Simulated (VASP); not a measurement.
BP, 4 atoms in the cell. The cell holds a slab with vacuum, 4 atoms: a = 3.206 Å, b = 3.206 Å, c = 32.600 Å, α = 90.00°, β = 90.00°, γ = 120.00°. 

| Quantity | Value |
| --- | --- |
| Program | VASP 6.6.1 |
| Task | single point |
| Functional | PBE |
| Dispersion | D3(BJ) |
| Potentials or basis | VASP PAW PBE potentials, release 64 (B, P) |
| Cutoff | 420 eV |
| k mesh | 12 × 12 × 1 |
| Occupations | gaussian, width 0.02 eV |
| Spin | no spin polarisation |
| Dipole correction | yes |
| Further INCAR settings | ALGO = Normal; EDIFF = 1e-06; NBANDS = 16; NELMDL = -8 |

Potentials or basis: VASP PAW PBE potentials, release 64 (B, P).

The run is started by

```console
$ cat potpaw_PBE.64/B/POTCAR potpaw_PBE.64/P/POTCAR > POTCAR
$ mpirun -np 1 vasp_std > vasp.out
```

Hardware: 1 thread of Intel Xeon 8481C (shared host).

Question: How long does it take, and how much memory?

Answer: Wall time 6.6 min on 1 thread of Intel Xeon 8481C, on a shared host, peak memory 0.41 GiB. Counts: scf iterations 26, k points 43.
